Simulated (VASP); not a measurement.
Input of a VASP 6.6.1 run:

File POSCAR:

```
Li2ZnSb
1.0
   -0.0578431100      3.2270128700      3.2330327700
    3.0772516900     -0.0759821900      3.2511718500
    3.0694555600      3.2373558100     -0.0681860600
Zn Sb Li
1 1 2
Direct
    0.8390450000      0.7346120000      0.7202630000
    0.5022910000      0.4697190000      0.5870410000
    0.0373220000      0.0238160000      0.9780550000
    0.2875230000      0.2436900000      0.2717750000
```

File INCAR.step1:

```
ALGO = Normal ; EDIFF = 1E-6
ENCUT = 520 ; GGA = PE
GGA_COMPAT = False ; ISIF = 2
ISMEAR = 1 ; LASPH = True
LCHARG = True ; LORBMOM = True
LREAL = False ; LSORBIT = True
LWAVE = False ; MAGMOM = 0 0 0 0 0 0 0 0 0 0 0 0
NBANDS = 37 ; NELM = 150
PREC = Accurate ; SIGMA = 0.0269
```

Contents of KPOINTS.step1:

```
k-points
0
Gamma
  5 5 5
```

The input INCAR.step2:

```
ALGO = Normal ; EDIFF = 1E-6
ENCUT = 520 ; GGA = PE
GGA_COMPAT = False ; ICHARG = 11
ISIF = 2 ; ISMEAR = -5
LASPH = True ; LCHARG = False
LORBIT = 10 ; LORBMOM = True
LREAL = False ; LSORBIT = True
LWAVE = False ; MAGMOM = 0 0 0 0 0 0 0 0 0 0 0 0
NBANDS = 37 ; NEDOS = 2001
NELM = 150 ; PREC = Accurate
SIGMA = 0.0269
```

The input KPOINTS.step2:

```
k-points
0
Gamma
  8 8 8
```

Potentials or basis: VASP PAW PBE potentials, release 64 (Zn, Sb, Li_sv).

The run is started by

```sh
$ cat potpaw_PBE.64/Zn/POTCAR potpaw_PBE.64/Sb/POTCAR potpaw_PBE.64/Li_sv/POTCAR > POTCAR
$ cp INCAR.step1 INCAR
$ cp KPOINTS.step1 KPOINTS
$ mpirun -np 1 vasp_ncl > vasp.out
$ cp INCAR.step2 INCAR
$ cp KPOINTS.step2 KPOINTS
$ mpirun -np 1 vasp_ncl > vasp.out
```

Q: Predict the net moment.

A: 0.00 μB per cell.

Moments on the atoms (μB; x, y, z):
```
Zn  0.00 0.00 0.00
Sb  0.00 0.00 0.00
Li  0.00 0.00 0.00
Li  0.00 0.00 0.00
```

Time and hardware: the VASP run behind this (4 atoms in its input) needed 36 min on one MPI rank of Intel Xeon Platinum 8488C (Sapphire Rapids). The host was shared, so the time is rough.
